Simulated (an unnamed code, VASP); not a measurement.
**One calculation of Hf3TiN3, two programs**

Contents of INCAR:

```
PREC = Accurate
ENCUT = 600
EDIFF = 1E-7
ISMEAR = 0
SIGMA = 0.2
LREAL = F
LASPH = T
NELM = 200
ALGO = Normal
ISIF = 3
LWAVE = F
LCHARG = F
ISPIN = 2
MAGMOM = 0 0 0 1 0 0 0
LORBIT = 11
LMAXMIX = 4
GGA = PE
IBRION = 2
NSW = 36
EDIFFG = -0.08
GGA_COMPAT = F
NELMIN = 4
```

Contents of KPOINTS:

```
Automatic mesh
0
Gamma
  3 3 4
```

The input POSCAR:

```
Hf3TiN3
1.0
    6.1757774100      0.0000000000      0.0000000000
   -3.0878887000      5.3483801200      0.0000000000
    0.0000000000      0.0000000000      3.8208506300
Hf Ti N
3 1 3
Direct
    0.5000000000      0.0000000000      0.5000000000
    0.0000000000      0.5000000000      0.5000000000
    0.5000000000      0.5000000000      0.5000000000
    0.0000000000      0.0000000000      0.5000000000
    0.5000000000      0.0000000000      0.0000000000
    0.0000000000      0.5000000000      0.0000000000
    0.5000000000      0.5000000000      0.0000000000
```

Input for the unnamed code:

```yaml
crystal:
  lattice:
    - [6.17577741, 0.0, 0.0]
    - [-3.0878887, 5.34838012, 0.0]
    - [0.0, 0.0, 3.82085063]
  atoms:
    - { symbol: Hf, position: [0.5, 0.0, 0.5] }
    - { symbol: Hf, position: [0.0, 0.5, 0.5] }
    - { symbol: Hf, position: [0.5, 0.5, 0.5] }
    - { symbol: Ti, position: [0.0, 0.0, 0.5], spin: 1.0 }
    - { symbol: "N", position: [0.5, 0.0, 0.0] }
    - { symbol: "N", position: [0.0, 0.5, 0.0] }
    - { symbol: "N", position: [0.5, 0.5, 0.0] }
basis:
  ecutwfc: 420
kpoints:
  mp_grid: { grid: [3, 3, 4] }
hamiltonian:
  xc: pbe
scf:
  occupations: { method: gaussian, width: 0.2 }
  lower_state_search: "off"
output:
  forces: true
  stress: true
  eigenvalues: true
  populations: true
magnetization:
  spin_polarized: true
relax:
  adjacent_minimum: "off"
  f_tol: 0.08
  max_steps: 16
  cell: { stress_tol: 0.8 }
```

Alike in both runs: task relaxation of cell and atoms; functional PBE; k mesh 3 × 3 × 4; occupations gaussian, width 0.2 eV; collinear spin.

|  | VASP | unnamed code |
| --- | --- | --- |
| version | VASP 6.6.1 | unnamed code |
| potentials or method | VASP PAW PBE potentials, release 64 (Hf_pv, Ti_sv, N) | scalar-relativistic, plane waves, PAW |
| plane-wave cutoff (eV) | 600 | 420 |
| valence electrons in the cell | 57 | 105 |

|  | VASP | unnamed code | unnamed code less VASP |
| --- | --- | --- | --- |
| gap on the k mesh at the Fermi level, each at its own relaxed structure (eV) | none | none | - |
| net moment per atom (μB) | 0.00 | 0.17 | +0.167 |
| size of the moment on the site where the two differ most (μB) | 0.00 | 1.24 | +1.244 |
| relaxed volume (Å³/atom) | 20.31 | 20.51 | +0.197 |
| relaxed length of the cell vector where the two differ most in proportion (Å) | 6.392 | 6.431 | +0.0399 |

The net moments are unlike, so the other rows may belong to different states. Site moments also hang on the region over which each program counts them. A gap of «none» marks a metal or a gap that the smearing closes. VASP's potentials hold 57 valence electrons a cell and the unnamed code's 105, so a difference there can come from the potentials and not from the codes.

The k mesh is coarse, so the values compare programs but aren't converged. Neither program's run includes spin-orbit coupling.

How long it took:

- unnamed code: 91 s of wall time on 1 thread of an Arm Neoverse V2, started by `dft run input.yaml --threads 1 --pin off --max-ram 2560MiB --backend cpu --events-out ev --progress --plain --runs-dir out`.

Each time is that of a single run on a host shared with other jobs, which can slow it. The unnamed code's time covers its whole relaxation, of 5 steps. The unnamed code was a development build. These times show the scale of the cost.
